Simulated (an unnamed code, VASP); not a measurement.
**Two plane-wave programs on ZnS2**

INCAR

```
ALGO = Normal
EDIFF = 1E-6
ENCUT = 520
GGA = PE
ISIF = 2
ISMEAR = 0
LASPH = True
LCHARG = False
LREAL = False
LWAVE = False
NBANDS = 33
NELM = 100
PREC = Accurate
SIGMA = 0.1
```

File KPOINTS:

```
k-points
0
Gamma
  4 4 4
```

File POSCAR:

```
ZnS2
1.0
    5.9499259600      0.0000000000      0.0000000000
    0.0000000000      5.9499259600      0.0000000000
    0.0000000000      0.0000000000      3.8277626500
Zn S
2 4
Direct
    0.0000000000      0.0000000000      0.0000000000
    0.5000000000      0.5000000000      0.5000000000
    0.8022809700      0.1977190300      0.5000000000
    0.6977190300      0.6977190300      0.0000000000
    0.3022809700      0.3022809700      0.0000000000
    0.1977190300      0.8022809700      0.5000000000
```

Input for the unnamed code:

```yaml
crystal:
  lattice:
    - [5.94992596, 0.0, 0.0]
    - [0.0, 5.94992596, 0.0]
    - [0.0, 0.0, 3.82776265]
  atoms:
    - { symbol: Zn, position: [0.0, 0.0, 0.0] }
    - { symbol: Zn, position: [0.5, 0.5, 0.5] }
    - { symbol: S, position: [0.80228097, 0.19771903, 0.5] }
    - { symbol: S, position: [0.69771903, 0.69771903, 0.0] }
    - { symbol: S, position: [0.30228097, 0.30228097, 0.0] }
    - { symbol: S, position: [0.19771903, 0.80228097, 0.5] }
basis:
  ecutwfc: 420
kpoints:
  mp_grid: { grid: [4, 4, 4] }
hamiltonian:
  xc: pbe
scf:
  occupations: { method: gaussian, width: 0.1 }
  lower_state_search: "off"
output:
  forces: true
  stress: true
  eigenvalues: true
```

Change from the starting cell: species swapped into the CaBr2 type (P4_2/mnm, No. 136).

Alike in both runs: task single point; functional PBE; k mesh 4 × 4 × 4; occupations gaussian, width 0.1 eV; no spin polarisation.

|  | VASP | unnamed code |
| --- | --- | --- |
| version | VASP 6.6.1 | unnamed code |
| potentials or method | VASP PAW PBE potentials, release 64 (Zn, S), cutoff 520 eV | scalar-relativistic, plane waves, PAW |
| valence electrons in the cell | 48 | 48 |

|  | VASP | unnamed code | unnamed code less VASP |
| --- | --- | --- | --- |
| gap on the k mesh at the Fermi level (eV) | none | none | - |
| pressure (GPa) | -6.5 | -6.6 | -0.04 |
| traceless stress, the component that is largest in VASP (GPa) | -1.48 | -1.49 | -0.012 |
| rms of the force components (eV/Å) | 0.227 | 0.227 | -0.0003 |

Atom by atom the forces differ by 0.000 eV/Å (rms over components). A gap of «none» marks a metal or a gap that the smearing closes. The functional is the same, so the differences come from potentials, cutoffs and numerics.

The k mesh is coarse, so the values compare programs but aren't converged.

Run times:

|  | unnamed code | VASP |
| --- | --- | --- |
| wall time | 4.5 s | not given |
| run on | 1 thread | 1 core |
| processor | Arm Neoverse V1 | AMD EPYC 7R13 (Zen 3) |
| launch command | `dft run input.yaml --threads 1 --pin off --max-ram 2560MiB --backend cpu --events-out ev --progress --plain --runs-dir out` | `mpirun -np 1 vasp_std > vasp.out` |

Each time is that of a single run on a host shared with other jobs, which can slow it. A run may also have computed things that aren't shown. The unnamed code was a development build.
